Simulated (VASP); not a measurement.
# GaP (l.eA) (Imm2) in VASP: notebook

Runs on GaP (l.eA). Level: LDA. Tasks: single point.

Program: VASP 6.6.1. These are calculated values, not measurements. Logs are shortened: lines on timing, memory, paths and dates and some standing lists are left out, and cuts for length are marked.

## Step 1: The cell of the first run

The structure is orthorhombic, space group Imm2 (No. 44). Conventional cell: a = 3.748 Å, b = 3.955 Å, c = 5.594 Å, α = 90.00°, β = 90.00°, γ = 90.00°. Within 3.1 Å of Ga (site symmetry mm2) lie 4 P at 2.36 to 2.40 Å. P (site symmetry mm2) has 4 Ga at 2.36 to 2.40 Å within 3.1 Å.

## Step 2: Single point, LDA

INCAR reads:

```
SYSTEM = GaP
ALGO = Normal
EDIFF = 1E-6
ENCUT = 520
GGA = CA
ISIF = 2
ISMEAR = 0
LASPH = .TRUE.
LCHARG = .TRUE.
LELF = .TRUE.
LREAL = .FALSE.
LVHAR = .TRUE.
LWAVE = .FALSE.
NBANDS = 26
NELM = 100
PREC = Accurate
SIGMA = 0.02
```

KPOINTS reads:

```
k-points
0
G
  8 6 8
  0 0 0
```

POSCAR reads:

```
GaP
1.0
    3.9554811087      0.0000000000      0.0000000000
    0.0000000000      5.5938950145      0.0000000000
    0.0000000000      0.0000000000      3.7480164972
Ga P
2 2
Direct
    0.0000000000      0.0030612817      0.0000000000
    0.5000000000      0.5030612817      0.5000000000
    0.5000000000      0.2469387183      0.0000000000
    0.0000000000      0.7469387183      0.5000000000
```

Potentials or basis: VASP PAW LDA potentials, release 64 (Ga_d, P).

Launch:

```
$ cat potpaw_LDA.64/Ga_d/POTCAR potpaw_LDA.64/P/POTCAR > POTCAR
$ mpirun -np 1 vasp_std > vasp.out
```

OUTCAR:

```text
SYSTEM = GaP
   EDIFF = 1E-6
   ENCUT = 520
   GGA = CA
   ISIF = 2
   ISMEAR = 0
   LASPH = .TRUE.
   LREAL = .FALSE.
   NELM = 100
   PREC = Accurate

 ion  position               nearest neighbor table
   1  0.000  0.003  0.000-   4 2.36   4 2.36   3 2.40   3 2.40
   2  0.500  0.503  0.500-   3 2.36   3 2.36   4 2.40   4 2.40
   3  0.500  0.247  0.000-   2 2.36   2 2.36   1 2.40   1 2.40
   4  0.000  0.747  0.500-   1 2.36   1 2.36   2 2.40   2 2.40

  LATTYP: Found a simple orthorhombic cell.
 ALAT       =     3.7480164972
 B/A-ratio  =     1.0553531746
 C/A-ratio  =     1.4924947685

  Lattice vectors:

 A1 = (   0.0000000000,   0.0000000000,   3.7480164972)
 A2 = (   3.9554811087,   0.0000000000,   0.0000000000)
 A3 = (   0.0000000000,   5.5938950145,   0.0000000000)

Analysis of symmetry for initial positions (statically):
=====================================================================
 Subroutine PRICEL returns following result:

  LATTYP: Found a body centered orthorhombic cell.
 ALAT       =     3.7480164972
 B/A-ratio  =     1.0553531746
 C/A-ratio  =     1.4924947685

  Lattice vectors:

 A1 = (  -1.9777405544,  -2.7969475073,  -1.8740082486)
 A2 = (   1.9777405544,  -2.7969475072,   1.8740082486)
 A3 = (  -1.9777405544,   2.7969475072,   1.8740082486)

   2 primitive cells build up your supercell.

 Routine SETGRP: Setting up the symmetry group for a
 simple orthorhombic supercell.

 Subroutine GETGRP returns: Found  4 space group operations
 (whereof  4 operations were pure point group operations)
 out of a pool of  8 trial point group operations.

The static configuration has the point symmetry C_2v.

Analysis of symmetry for dynamics (positions and initial velocities):
=====================================================================
 Subroutine PRICEL returns following result:

  LATTYP: Found a body centered orthorhombic cell.
 ALAT       =     3.7480164972
 B/A-ratio  =     1.0553531746
 C/A-ratio  =     1.4924947685

  Lattice vectors:

 A1 = (  -1.9777405544,  -2.7969475073,  -1.8740082486)
 A2 = (   1.9777405544,  -2.7969475072,   1.8740082486)
 A3 = (  -1.9777405544,   2.7969475072,   1.8740082486)

   2 primitive cells build up your supercell.

 Routine SETGRP: Setting up the symmetry group for a
 simple orthorhombic supercell.

 Subroutine GETGRP returns: Found  4 space group operations
 (whereof  4 operations were pure point group operations)
 out of a pool of  8 trial point group operations.

The dynamic configuration has the point symmetry C_2v.

 Subroutine INISYM returns: Found  4 space group operations
 (whereof  4 operations are pure point group operations),
 and found     2 'primitive' translations

----------------------------------------------------------------------------------------

                                     Primitive cell

  volume of cell :      41.4653

  direct lattice vectors                    reciprocal lattice vectors
    -1.977740554 -2.796947507 -1.874008249    -0.252813747 -0.178766315  0.000000000
     1.977740554 -2.796947507  1.874008249     0.000000000 -0.178766315  0.266807790
    -1.977740554  2.796947507  1.874008249    -0.252813747  0.000000000  0.266807790

  length of vectors
     3.904648508  3.904648508  3.904648508     0.309632340  0.321160073  0.367561135

  position of ions in fractional coordinates (direct lattice)
     0.996938718  0.996938718  0.000000000
     0.253061282  0.753061282  0.500000000

  ion indices of the primitive-cell ions
   primitive index   ion index
                 1           1
                 2           3

----------------------------------------------------------------------------------------

 KPOINTS: k-points

Automatic generation of k-mesh.
 Grid dimensions read from file:
 generate k-points for:    8    6    8

 Generating k-lattice:

  Cartesian coordinates                     Fractional coordinates (reciprocal lattice)
     0.031601718  0.000000000  0.000000000     0.125000000  0.000000000  0.000000000
     0.000000000  0.029794386  0.000000000     0.000000000  0.166666667  0.000000000
     0.000000000  0.000000000  0.033350974     0.000000000  0.000000000  0.125000000

  Length of vectors
     0.031601718  0.029794386  0.033350974

  Shift w.r.t. Gamma in fractional coordinates (k-lattice)
     0.000000000  0.000000000  0.000000000

 Subroutine IBZKPT returns following result:
 ===========================================

 Found    100 irreducible k-points:

 Following reciprocal coordinates:
            Coordinates               Weight
  0.000000  0.000000  0.000000      1.000000
  0.125000  0.000000  0.000000      2.000000
  0.250000  0.000000  0.000000      2.000000
  0.375000  0.000000  0.000000      2.000000
  0.500000  0.000000  0.000000      1.000000
  0.000000  0.166667  0.000000      2.000000
[... 16 lines left out ...]
  0.250000  0.000000  0.125000      4.000000
  0.375000  0.000000  0.125000      4.000000
 [... further k-points ...]
   k-points           NKPTS =    100   k-points in BZ     NKDIM =    100   number of bands    NBANDS=     26
   number of dos      NEDOS =    301   number of ions     NIONS =      4
   total plane-waves  NPLWV =  35280
   dimension x,y,z NGX =    30 NGY =   42 NGZ =   28
   dimension x,y,z NGXF=    60 NGYF=   84 NGZF=   56
   ions per type =               2   2
   NGX,Y,Z   is equivalent  to a cutoff of  12.61, 12.48, 12.42 a.u.
   NGXF,Y,Z  is equivalent  to a cutoff of  25.22, 24.96, 24.84 a.u.
 SYSTEM =  GaP
   PREC   = accura    normal or accurate (medium, high low for compatibility)
   ISTART =      0    job   : 0-new  1-cont  2-samecut
   ICHARG =      2    charge: 1-file 2-atom 10-const
   ISPIN  =      1    spin polarized calculation?
   LNONCOLLINEAR =      F non collinear calculations
   LSORBIT =      F    spin-orbit coupling
   LASPH  =      T    aspherical Exc in radial PAW
   ENCUT  =  520.0 eV  38.22 Ry    6.18 a.u.   7.35 10.40  6.97*2*pi/ulx,y,z
   NELM   =    100;   NELMIN=  2; NELMDL= -5     # of ELM steps
   EDIFF  = 0.1E-05   stopping-criterion for ELM
   LREAL  =      F    real-space projection
   EDIFFG = 0.1E-04   stopping-criterion for IOM
   NSW    =      0    number of steps for IOM
   IBRION =     -1    ionic relax: 0-MD 1-quasi-New 2-CG
   NFREE  =      0    steps in history (QN), initial steepest desc. (CG)
   ISIF   =      2    stress and relaxation
   ISYM   =      2    0-nonsym 1-usesym 2-fastsym
   POTIM  = 0.5000    time-step for ionic-motion
   TEBEG  =    0.0;   TEEND  =   0.0 temperature during run
   PSTRESS=    0.0 pullay stress
   NELECT =      36.0000    total number of electrons
   NUPDOWN=      -1.0000    fix difference up-down
   EMIN   =  10.00;   EMAX   =-10.00  energy-range for DOS
   EFERMI =   0.00;   METHOD = LEGACY
   ISMEAR =     0;   SIGMA  =   0.02  broadening in eV -4-tet -1-fermi 0-gaus
   EFERMI_NEDOS =   21; number of points for ismear=-14 and -15
   IALGO  =     38    algorithm
   IMIX   =      4    mixing-type and parameters
     AMIX     =   0.40;   BMIX     =  1.00
     AMIX_MAG =   1.60;   BMIX_MAG =  1.00
  volume/ion in A,a.u.               =      20.73       139.91
  Fermi-wavevector in a.u.,A,eV,Ry     =   1.239569  2.342445 20.905770  1.536531
  Thomas-Fermi vector in A             =   2.374046
   LORBIT       =      0    0 simple, 1 ext, 2 COOP (PROOUT), +10 PAW based schemes
   GGA     = CA    functional components
   LHFCALC =     F    Hartree Fock is set to
   AEXX    =    0.0000 exact exchange contribution
   IVDW    =     0    specifies the selected vdW correction
   LEPSILON=     F    determine dielectric tensor
   LRPA    =     F    only Hartree local field effects (RPA)
 non-spin polarized calculation
 Gauss-broadening in eV      SIGMA  =   0.02
  energy-cutoff  :      520.00
  volume of cell :       82.93
 maximum number of plane-waves:      2262
 NGX is ok and might be reduce to    30
   NGX = 15   NGY = 21   NGZ = 13

 number of electron      35.9999996 magnetization

 Free energy of the ion-electron system (eV)
  ---------------------------------------------------
  ext. energy  EPLUGINS =         0.00000000
  ---------------------------------------------------
  free energy    TOTEN  =       -20.78005401 eV

  energy without entropy =      -20.78005401  energy(sigma->0) =      -20.78005401

 E-fermi :   4.6730     XC(G=0): -10.0594

 val. band max:        4.5223779956   @ k =   0.0000   0.0000   0.0000
 cond. band min:       5.4514285061   @ k =   0.0000   0.5000   0.5000
 fundamental gap:      0.9290505104
 Fermi energy:         4.6729774365

 k-point     1 :       0.0000    0.0000    0.0000
  band No.  band energies     occupation
      1     -10.5080      2.00000
      2     -10.4107      2.00000
      3     -10.4038      2.00000
      4     -10.4009      2.00000
      5     -10.3512      2.00000
      6     -10.3423      2.00000
[... 18 lines left out ...]
     25      12.6741      0.00000
     26      13.7685      0.00000

 k-point     2 :       0.1250    0.0000    0.0000
  band No.  band energies     occupation
      1     -10.5033      2.00000
      2     -10.4104      2.00000
      3     -10.4048      2.00000
      4     -10.4017      2.00000
      5     -10.3531      2.00000
      6     -10.3470      2.00000
[... 18 lines left out ...]
     25      13.2254      0.00000
     26      13.5674      0.00000

 k-point     3 :       0.2500    0.0000    0.0000
  band No.  band energies     occupation
      1     -10.4918      2.00000
      2     -10.4268      2.00000
      3     -10.3974      2.00000
      4     -10.3957      2.00000
      5     -10.3587      2.00000
      6     -10.3585      2.00000
[... 18 lines left out ...]
     25      12.3625      0.00000
     26      12.4294      0.00000

 k-point     4 :       0.3750    0.0000    0.0000
  band No.  band energies     occupation
      1     -10.4781      2.00000
      2     -10.4467      2.00000
      3     -10.3884      2.00000
      4     -10.3870      2.00000
      5     -10.3710      2.00000
      6     -10.3668      2.00000
[... 18 lines left out ...]
     25      11.2163      0.00000
     26      11.4845      0.00000

 k-point     5 :       0.5000    0.0000    0.0000
  band No.  band energies     occupation
      1     -10.4637      2.00000
      2     -10.4637      2.00000
      3     -10.3804      2.00000
      4     -10.3804      2.00000
      5     -10.3768      2.00000
      6     -10.3768      2.00000
[... 18 lines left out ...]
     25      10.4538      0.00000
     26      10.4538      0.00000

 k-point     6 :       0.0000    0.1667    0.0000
  band No.  band energies     occupation
      1     -10.5026      2.00000
      2     -10.4191      2.00000
      3     -10.4004      2.00000
      4     -10.3970      2.00000
      5     -10.3549      2.00000
      6     -10.3436      2.00000
[... 427 lines left out ...]
 k-point    21 :       0.0000    0.0000    0.1250
  band No.  band energies     occupation
      1     -10.5034      2.00000
      2     -10.4141      2.00000
      3     -10.4049      2.00000
      4     -10.3983      2.00000
      5     -10.3576      2.00000
      6     -10.3414      2.00000
[... 18 lines left out ...]
     25      13.3363      0.00000
     26      13.3629      0.00000

 k-point    22 :       0.1250    0.0000    0.1250
  band No.  band energies     occupation
      1     -10.4994      2.00000
      2     -10.4223      2.00000
      3     -10.4011      2.00000
      4     -10.3943      2.00000
      5     -10.3601      2.00000
      6     -10.3461      2.00000
[... 18 lines left out ...]
     25      12.4519      0.00000
     26      12.6645      0.00000

 k-point    23 :       0.2500    0.0000    0.1250
  band No.  band energies     occupation
      1     -10.4900      2.00000
      2     -10.4391      2.00000
      3     -10.3923      2.00000
      4     -10.3871      2.00000
      5     -10.3674      2.00000
      6     -10.3521      2.00000
[... 18 lines left out ...]
     25      11.0706      0.00000
     26      11.5209      0.00000

 k-point    24 :       0.3750    0.0000    0.1250
  band No.  band energies     occupation
      1     -10.4800      2.00000
      2     -10.4564      2.00000
      3     -10.3846      2.00000
      4     -10.3779      2.00000
      5     -10.3748      2.00000
      6     -10.3592      2.00000
[... 18 lines left out ...]
     25      10.6746      0.00000
     26      11.8765      0.00000

 [... further k-points ...]
[... 5 lines left out ...]
  --------------------------------------------------------------------------------------
  -------------------------------------------------------------------------------------
  Total       -3.7425704     -3.0717321      0.0276119      0.0000000      0.0000000      0.0000000
  in kB      -72.3045197    -59.3442702      0.5334476      0.0000000      0.0000000      0.0000000
  external PRESSURE =     -43.7051141 kB  Pullay stress =       0.0000000 kB

 VOLUME and BASIS-vectors are now :
 -----------------------------------------------------------------------------
  energy-cutoff  :      520.00
  volume of cell :       82.93
      direct lattice vectors                 reciprocal lattice vectors
     3.955481109  0.000000000  0.000000000     0.252813747  0.000000000  0.000000000
     0.000000000  5.593895015  0.000000000     0.000000000  0.178766315  0.000000000
     0.000000000  0.000000000  3.748016497     0.000000000  0.000000000  0.266807790

 POSITION                                       TOTAL-FORCE (eV/Angst)
 -----------------------------------------------------------------------------------
      0.00000      0.01712      0.00000         0.000000      0.002141      0.000000
      1.97774      2.81407      1.87401         0.000000      0.002141      0.000000
      1.97774      1.38135      0.00000        -0.000000     -0.002141     -0.000000
      0.00000      4.17830      1.87401        -0.000000     -0.002141     -0.000000
 -----------------------------------------------------------------------------------
    total drift:                                0.000000     -0.000905      0.000003

  FREE ENERGIE OF THE ION-ELECTRON SYSTEM (eV)
  ---------------------------------------------------
  free  energy   TOTEN  =       -20.7800540079 eV

  energy  without entropy=      -20.7800540079  energy(sigma->0) =      -20.78005401
```

It took 2 min on 1 thread of Intel Xeon Platinum 8488C (Sapphire Rapids), shared host; peak memory 0.28 GiB.

What came out:

- Free energy: -20.7801 eV
- Pressure: -4.4 GPa
- Band gap on the k mesh: 0.93 eV

Forces in eV/Å, atoms in the order of the input:
```
Ga   0.000  0.002  0.000
Ga   0.000  0.002  0.000
P    0.000 -0.002  0.000
P    0.000 -0.002  0.000
```

A k mesh can miss the band edges.

## Step 3: Single point, LDA

This run uses another cell than the first one, of 20.48 Å³/atom, 0.988 times its volume.

INCAR reads:

```
SYSTEM = GaP
  PREC = Accurate
  ENCUT = 520
  EDIFF = 1E-6
  ISMEAR = 0
  SIGMA = 0.02
  LREAL = .FALSE.
  LASPH = .TRUE.
  NELM = 100
  ALGO = Normal
  ISIF = 2
  LWAVE = .FALSE.
  LCHARG = .TRUE.
  LELF = .TRUE.
  LVHAR = .TRUE.
  NBANDS = 26
```

KPOINTS reads:

```
Automatic mesh
0
G
  8 6 8
  0 0 0
```

POSCAR reads:

```
GaP
1.0
    3.9554811087      0.0000000000      0.0000000000
    0.0000000000      5.5938950145      0.0000000000
    0.0000000000      0.0000000000      3.7015726938
Ga P
2 2
Direct
    0.0000000000      0.0000000000      0.0000000000
    0.5000000000      0.5000000000      0.4999921000
    0.5000000000      0.2500000000      0.0000000000
    0.0000000000      0.7500000000      0.4999921000
```

Potentials or basis: VASP PAW LDA potentials, release 64 (Ga_d, P).

Launch:

```
$ cat potpaw_LDA.64/Ga_d/POTCAR potpaw_LDA.64/P/POTCAR > POTCAR
$ mpirun -np 1 vasp_std > vasp.out
```

It took 2.2 min on 1 thread of Intel Xeon Platinum 8488C (Sapphire Rapids), shared host; peak memory 0.28 GiB.

The run converged. Its results:

```yaml
Free_energy: -20.7544 eV
Pressure: -3.1 GPa
Largest_force: 0.419 eV/Å
Band_gap_on_the_k_mesh: 1.02 eV
```

Forces on the atoms (eV/Å):
```
Ga   0.000  0.419  0.000
Ga   0.000  0.419  0.000
P    0.000 -0.419  0.000
P    0.000 -0.419  0.000
```

Stress tensor (GPa, compression positive):
```
-7.82  0.00  0.00
 0.00 -5.04  0.00
 0.00  0.00  3.57
```

Levels at points of the mesh, in eV from the valence-band top:
```
           k point  band 16  band 17  band 18  band 19  band 20  band 21
(0.00, 0.00, 0.00)    -0.38    -0.26     0.00     1.16     1.19     2.06
(0.50, 0.00, 0.00)    -3.77    -1.06    -1.06     3.37     3.37     5.28
(0.00, 0.50, 0.00)    -2.04    -1.45    -1.45     1.98     1.98     3.45
(0.50, 0.50, 0.00)    -1.33    -1.00    -1.00     1.46     1.46     4.30
(0.00, 0.00, 0.50)    -3.65    -1.39    -1.39     2.67     2.67     5.10
(0.50, 0.00, 0.50)    -2.94    -2.93    -2.93     1.25     1.25     1.39
(0.00, 0.50, 0.50)    -1.60    -1.31    -1.31     1.02     1.02     4.19
(0.50, 0.50, 0.50)    -3.75    -3.61    -3.61     4.19     4.19     4.26
```

## Step 4: Single point, LDA

INCAR reads:

```
ALGO     = Normal         # electronic algorithm
EDIFF    = 1E-6           # SCF threshold, eV
ENCUT    = 520            # plane-wave cutoff, eV
ISIF     = 2              # what is computed and relaxed
ISMEAR   = 0              # smearing method
LASPH    = T              # aspherical terms in the spheres
LCHARG   = T              # write CHGCAR
LELF     = T              # ELF
LREAL    = F              # projectors in reciprocal space
LVHAR    = T            
LWAVE    = F              # write WAVECAR
NBANDS   = 26             # bands
NELM     = 100            # most SCF steps
PREC     = Accurate       # precision mode
SIGMA    = 0.02           # smearing width, eV
```

KPOINTS reads:

```
k-points
0
Gamma
  8 6 8
```

POSCAR reads:

```
GaP
1.0
    3.9554811087      0.0000000000      0.0000000000
    0.0000000000      5.5938950145      0.0000000000
    0.0000000000      0.0000000000      3.7480164972
Ga P
2 2
Direct
    0.0000000000      0.0030612817      0.0000000000
    0.5000000000      0.5030612817      0.5000000000
    0.5000000000      0.2469387183      0.0000000000
    0.0000000000      0.7469387183      0.5000000000
```

Launch:

```
$ cat potpaw_LDA.64/Ga_d/POTCAR potpaw_LDA.64/P/POTCAR > POTCAR
$ mpirun -np 1 vasp_std > vasp.out
```

Wall time 2.3 min (1 thread of Intel Xeon Platinum 8488C (Sapphire Rapids), shared host); peak memory 0.28 GiB.

The run converged. Its results:

```
Free energy            : -20.7801 eV
Pressure               : -4.4 GPa
Band gap on the k mesh : 0.93 eV
```

Forces on the atoms (eV/Å):
```
Ga   0.000  0.002  0.000
Ga   0.000  0.002  0.000
P    0.000 -0.002  0.000
P    0.000 -0.002  0.000
```

Stress tensor (GPa, compression positive):
```
-7.23  0.00  0.00
 0.00 -5.93  0.00
 0.00  0.00  0.05
```

Levels at points of the mesh, in eV from the valence-band top:
| k point | band 16 | band 17 | band 18 | band 19 | band 20 | band 21 |
| --- | --- | --- | --- | --- | --- | --- |
| (0.00, 0.00, 0.00) | -0.40 | -0.39 | 0.00 | 1.08 | 1.08 | 1.96 |
| (0.50, 0.00, 0.00) | -3.74 | -1.09 | -1.09 | 3.24 | 3.24 | 5.26 |
| (0.00, 0.50, 0.00) | -2.09 | -1.51 | -1.51 | 1.88 | 1.88 | 3.36 |
| (0.50, 0.50, 0.00) | -1.42 | -1.02 | -1.02 | 1.38 | 1.38 | 4.37 |
| (0.00, 0.00, 0.50) | -3.65 | -1.50 | -1.50 | 2.54 | 2.54 | 5.02 |
| (0.50, 0.00, 0.50) | -2.95 | -2.93 | -2.93 | 1.22 | 1.22 | 1.36 |
| (0.00, 0.50, 0.50) | -1.51 | -1.43 | -1.43 | 0.93 | 0.93 | 4.24 |
| (0.50, 0.50, 0.50) | -3.76 | -3.61 | -3.61 | 4.16 | 4.16 | 4.20 |

A k mesh can miss the band edges. Expect the measured gap to be larger: semilocal functionals such as LDA lack the derivative discontinuity.
